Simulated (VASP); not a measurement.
# Ga2SnO3 (P4mm) in VASP: relaxation of cell and atoms with PBE

Aim: the relaxation of cell and atoms of Ga2SnO3 with PBE.

Everything below comes from runs of VASP 6.6.1. Logs are shortened: lines on timing, memory, paths and dates and some standing lists are left out, and cuts for length are marked.

## Step 1: The cell of the first run

Symmetry: P4mm, No. 99, tetragonal system. Conventional cell: a = 3.175 Å, b = 3.175 Å, c = 11.084 Å, α = 90.00°, β = 90.00°, γ = 90.00°. Ga (site symmetry 4mm) has 4 Sn at 2.65 Å and 5 O at 2.94 to 3.38 Å and 4 Ga at 3.18 Å within 3.5 Å. Within 3.8 Å of Ga (site symmetry 4mm) lie 8 O at 2.86 to 2.87 Å and 4 Ga at 3.18 Å and 1 Sn at 3.77 Å. Within 3.5 Å of Sn (site symmetry 4mm) lie 4 Ga at 2.65 Å and 5 O at 2.99 to 3.32 Å and 4 Sn at 3.18 Å. O (site symmetry 4mm) has 4 Ga at 2.86 Å and 9 O at 3.16 to 3.57 Å within 3.8 Å. Within 3.8 Å of O (site symmetry 4mm) lie 5 Ga at 2.87 to 3.38 Å and 4 Sn at 2.99 Å and 5 O at 3.18 to 3.57 Å. O (site symmetry 4mm) has 5 Ga at 2.94 to 4.00 Å and 8 O at 3.16 to 3.18 Å and 1 Sn at 3.32 Å within 4.1 Å.

The cell was generated, and may not be a known phase.

## Step 2: Relaxation of cell and atoms, PBE

The input, INCAR:

```
SYSTEM = Ga2SnO3
PREC = Accurate
ENCUT = 1340
EDIFF = 1E-7
ISMEAR = 0
SIGMA = 0.1
LREAL = .FALSE.
LASPH = .TRUE.
NELM = 120
ALGO = Normal
ISIF = 3
LWAVE = .FALSE.
LCHARG = .FALSE.
GGA = PE
IBRION = 2
NSW = 90
EDIFFG = -0.04
GGA_COMPAT = .FALSE.
NELMIN = 4
```

The input, KPOINTS:

```
regular mesh
0
G
  6 6 2
  0 0 0
```

The input, POSCAR:

```
Ga2SnO3
1.0
    3.1751069600      0.0000000000      0.0000000000
    0.0000000000      3.1751069600      0.0000000000
    0.0000000000      0.0000000000     11.0838796600
Ga Sn O
2 1 3
Direct
    0.0000000000      0.0000000000      0.0241090300
    0.5000000000      0.5000000000      0.4912769800
    0.5000000000      0.5000000000      0.1515834800
    0.0000000000      0.0000000000      0.6514509300
    0.0000000000      0.0000000000      0.3293667700
    0.5000000000      0.5000000000      0.8522117700
```

Potentials or basis: VASP PAW PBE potentials, release 64 (Ga_d, Sn_d, O_h).

Command:

```console
$ cat potpaw_PBE.64/Ga_d/POTCAR potpaw_PBE.64/Sn_d/POTCAR potpaw_PBE.64/O_h/POTCAR > POTCAR
$ mpirun -np 1 vasp_std > vasp.out
```

OUTCAR:

```text
SYSTEM = Ga2SnO3
   PREC = Accurate
   ENCUT = 1340
   EDIFF = 1E-7
   ISMEAR = 0
   LREAL = .FALSE.
   LASPH = .TRUE.
   NELM = 120
   ISIF = 3
   GGA = PE
   IBRION = 2
   NSW = 90
   EDIFFG = -0.04
   NELMIN = 4

 ion  position               nearest neighbor table
   1  0.000  0.000  0.024-   3 2.65   3 2.65   3 2.65   3 2.65
   2  0.500  0.500  0.491-
   3  0.500  0.500  0.152-   1 2.65   1 2.65   1 2.65   1 2.65
   4  0.000  0.000  0.651-
   5  0.000  0.000  0.329-
   6  0.500  0.500  0.852-

  LATTYP: Found a simple tetragonal cell.
 ALAT       =     3.1751069600
 C/A-ratio  =     3.4908681187

  Lattice vectors:

 A1 = (   3.1751069600,   0.0000000000,   0.0000000000)
 A2 = (   0.0000000000,   3.1751069600,   0.0000000000)
 A3 = (   0.0000000000,   0.0000000000,  11.0838796600)

Analysis of symmetry for initial positions (statically):
=====================================================================
 Subroutine PRICEL returns:
 Original cell was already a primitive cell.

 Routine SETGRP: Setting up the symmetry group for a
 simple tetragonal supercell.

 Subroutine GETGRP returns: Found  8 space group operations
 (whereof  8 operations were pure point group operations)
 out of a pool of 16 trial point group operations.

The static configuration has the point symmetry C_4v.

Analysis of symmetry for dynamics (positions and initial velocities):
=====================================================================
 Subroutine PRICEL returns:
 Original cell was already a primitive cell.

 Routine SETGRP: Setting up the symmetry group for a
 simple tetragonal supercell.

 Subroutine GETGRP returns: Found  8 space group operations
 (whereof  8 operations were pure point group operations)
 out of a pool of 16 trial point group operations.

The dynamic configuration has the point symmetry C_4v.

 Subroutine INISYM returns: Found  8 space group operations
 (whereof  8 operations are pure point group operations),
 and found     1 'primitive' translations

----------------------------------------------------------------------------------------

                                     Primitive cell

  volume of cell :     111.7400

  direct lattice vectors                    reciprocal lattice vectors
     3.175106960  0.000000000  0.000000000     0.314950020  0.000000000  0.000000000
     0.000000000  3.175106960  0.000000000     0.000000000  0.314950020  0.000000000
     0.000000000  0.000000000 11.083879660     0.000000000  0.000000000  0.090221117
[... 72 lines left out ...]
   dimension x,y,z NGX =    40 NGY =   40 NGZ =  140
   dimension x,y,z NGXF=    80 NGYF=   80 NGZF=  280
   ions per type =               2   1   3
   NGX,Y,Z   is equivalent  to a cutoff of  20.94, 20.94, 21.00 a.u.
   NGXF,Y,Z  is equivalent  to a cutoff of  41.89, 41.89, 42.00 a.u.
 SYSTEM =  Ga2SnO3
   PREC   = accura    normal or accurate (medium, high low for compatibility)
   ISTART =      0    job   : 0-new  1-cont  2-samecut
   ICHARG =      2    charge: 1-file 2-atom 10-const
   ISPIN  =      1    spin polarized calculation?
   LNONCOLLINEAR =      F non collinear calculations
   LSORBIT =      F    spin-orbit coupling
   LASPH  =      T    aspherical Exc in radial PAW
   ENCUT  = 1340.0 eV  98.49 Ry    9.92 a.u.   9.48  9.48 33.08*2*pi/ulx,y,z
   NELM   =    120;   NELMIN=  4; NELMDL= -5     # of ELM steps
   EDIFF  = 0.1E-06   stopping-criterion for ELM
   LREAL  =      F    real-space projection
   EDIFFG = -.4E-01   stopping-criterion for IOM
   NSW    =     90    number of steps for IOM
   IBRION =      2    ionic relax: 0-MD 1-quasi-New 2-CG
   NFREE  =      1    steps in history (QN), initial steepest desc. (CG)
   ISIF   =      3    stress and relaxation
   ISYM   =      2    0-nonsym 1-usesym 2-fastsym
   POTIM  = 0.5000    time-step for ionic-motion
   TEBEG  =    0.0;   TEEND  =   0.0 temperature during run
   PSTRESS=    0.0 pullay stress
   NELECT =      58.0000    total number of electrons
   NUPDOWN=      -1.0000    fix difference up-down
   EMIN   =  10.00;   EMAX   =-10.00  energy-range for DOS
   EFERMI =   0.00;   METHOD = LEGACY
   ISMEAR =     0;   SIGMA  =   0.10  broadening in eV -4-tet -1-fermi 0-gaus
   EFERMI_NEDOS =   21; number of points for ismear=-14 and -15
   IALGO  =     38    algorithm
   IMIX   =      4    mixing-type and parameters
     AMIX     =   0.40;   BMIX     =  1.00
     AMIX_MAG =   1.60;   BMIX_MAG =  1.00
  volume/ion in A,a.u.               =      18.62       125.68
  Fermi-wavevector in a.u.,A,eV,Ry     =   1.315673  2.486262 23.551626  1.730996
  Thomas-Fermi vector in A             =   2.445839
   LORBIT       =      0    0 simple, 1 ext, 2 COOP (PROOUT), +10 PAW based schemes
   GGA     = PE    functional components
   LHFCALC =     F    Hartree Fock is set to
   AEXX    =    0.0000 exact exchange contribution
   IVDW    =     0    specifies the selected vdW correction
   LEPSILON=     F    determine dielectric tensor
   LRPA    =     F    only Hartree local field effects (RPA)
 conjugate gradient relaxation of ions
 non-spin polarized calculation
 Gauss-broadening in eV      SIGMA  =   0.10
  energy-cutoff  :     1340.00
  volume of cell :      111.74
 maximum number of plane-waves:     12498
 NGX is ok and might be reduce to    40

--------------------------------------- Ionic step        1  -------------------------------------------

 number of electron      58.0000001 magnetization

 Free energy of the ion-electron system (eV)
  ---------------------------------------------------
  ext. energy  EPLUGINS =         0.00000000
  ---------------------------------------------------
  free energy    TOTEN  =       -19.09533920 eV

  energy without entropy =      -19.06068536  energy(sigma->0) =      -19.07801228

 E-fermi :   2.1583     XC(G=0):  -9.6535

 val. band max:        2.1458524618   @ k =   0.1667   0.1667   0.5000
 cond. band min:       2.1636305322   @ k =   0.3333   0.0000   0.5000
 fundamental gap:      0.0177780703
 Fermi energy:         2.1583169850
[... 1598 lines left out ...]
  FREE ENERGIE OF THE ION-ELECTRON SYSTEM (eV)
  ---------------------------------------------------
  free  energy   TOTEN  =       -18.1278772710 eV

  energy  without entropy=      -18.1101359797  energy(sigma->0) =      -18.11900663

[... ionic steps 4 to 44 ...]

--------------------------------------- Ionic step       45  -------------------------------------------

 number of electron      58.0000000 magnetization

------------------------ aborting loop because EDIFF is reached ----------------------------------------
[... 75 lines left out ...]
--------------------------------------- Ionic step       47  -------------------------------------------

 number of electron      58.0000000 magnetization

 Free energy of the ion-electron system (eV)
  ---------------------------------------------------
  ext. energy  EPLUGINS =         0.00000000
  ---------------------------------------------------
  free energy    TOTEN  =       -30.87842051 eV

  energy without entropy =      -30.87407898  energy(sigma->0) =      -30.87624974

 E-fermi :   6.8377     XC(G=0): -10.9555

 val. band max:        6.7608941849   @ k =   0.3333   0.1667   0.0000
 cond. band min:       6.9846006509   @ k =   0.5000   0.3333   0.0000
 fundamental gap:      0.2237064660
 Fermi energy:         6.8377202028
[... 771 lines left out ...]
  FREE ENERGIE OF THE ION-ELECTRON SYSTEM (eV)
  ---------------------------------------------------
  free  energy   TOTEN  =       -30.8784205089 eV

  energy  without entropy=      -30.8740789759  energy(sigma->0) =      -30.87624974

 reached required accuracy - stopping structural energy minimisation
```

OSZICAR:

```text
N       E                     dE             d eps       ncg     rms          rms(c)
DAV:   1     0.857709294586E+03    0.85771E+03   -0.46945E+04  1400   0.475E+03
DAV:   2     0.176006349386E+03   -0.68170E+03   -0.67105E+03  1376   0.102E+03
DAV:   3     0.482055971946E+01   -0.17119E+03   -0.16730E+03  1758   0.309E+02
DAV:   4    -0.230661763413E+02   -0.27887E+02   -0.26323E+02  1842   0.944E+01
[... 620 lines left out ...]
DAV:   4    -0.308784210578E+02   -0.31595E-05   -0.26936E-04  1500   0.138E-01    0.138E-02
DAV:   5    -0.308784209586E+02    0.99284E-07   -0.31786E-05  1926   0.368E-02    0.707E-03
DAV:   6    -0.308784206774E+02    0.28114E-06   -0.41189E-06  2100   0.165E-02    0.413E-03
DAV:   7    -0.308784205191E+02    0.15829E-06   -0.77145E-07  1540   0.659E-03    0.114E-03
DAV:   8    -0.308784205089E+02    0.10225E-07   -0.21101E-07  1122   0.342E-03
  47 F= -.30878421E+02 E0= -.30876250E+02  d E =-.483558E-03
```

CONTCAR:

```text
Ga2SnO3
   1.00000000000000
     3.1623822372158652    0.0000000000000000   -0.0000000000000000
     0.0000000000000000    3.1623822372158652   -0.0000000000000000
     0.0000000000000000   -0.0000000000000000    8.4255201928355969
  Ga              Sn              O
     2     1     3
Direct
     1.0000000000000000    0.0000000000000000    0.9079424279355434
     0.5000000000000000    0.5000000000000000    0.6296693578712190
     0.5000000000000000    0.5000000000000000    0.2589270545675341
     0.0000000000000000    0.0000000000000000    0.6852022885031330
     0.0000000000000000    0.0000000000000000    0.1311687198745084
     0.5000000000000000    0.5000000000000000    0.8870891112480612

  0.00000000E+00  0.00000000E+00  0.00000000E+00
  0.00000000E+00  0.00000000E+00  0.00000000E+00
  0.00000000E+00  0.00000000E+00  0.00000000E+00
  0.00000000E+00  0.00000000E+00  0.00000000E+00
  0.00000000E+00  0.00000000E+00  0.00000000E+00
  0.00000000E+00  0.00000000E+00  0.00000000E+00
```

Wall time 2.2 h (1 thread of Intel Xeon 6975P-C (Granite Rapids), shared host); peak memory 0.82 GiB.

Results:

```yaml
Free_energy: -30.8784 eV
Relaxed_volume: 14.04 Å³/atom
Relaxed_cell: a = 3.162 Å, b = 3.162 Å, c = 8.426 Å, α = 90.00°, β = 90.00°, γ = 90.00°
Space_group_after_relaxing_to_0.1_Å: P4mm (No. 99)
Pressure_after_relaxing: 0.1 GPa
Largest_force_after_relaxing: 0.026 eV/Å
Band_gap_on_the_k_mesh: zero (bands 29 and 30 overlap by 0.18 eV)
```

Forces on the atoms (eV/Å):
```
Ga   0.000  0.000  0.011
Ga   0.000  0.000 -0.010
Sn   0.000  0.000 -0.003
O    0.000  0.000  0.014
O    0.000  0.000  0.014
O    0.000  0.000 -0.026
```

Final structure:
```
Ga Sn O
1.0
     3.16238    0.00000    0.00000
     0.00000    3.16238    0.00000
     0.00000    0.00000    8.42552
Ga Sn O
2 1 3
Direct
  0.00000 0.00000 0.90794
  0.50000 0.50000 0.62967
  0.50000 0.50000 0.25893
  0.00000 0.00000 0.68520
  0.00000 0.00000 0.13117
  0.50000 0.50000 0.88709
```

Caveat: the volume moved by over 15 % at a fixed basis, so the end points are rough; spin-orbit coupling is left out, which moves the levels of the heavy elements.

The gap in the log of VASP goes by the Fermi energy; the results here count the filled bands.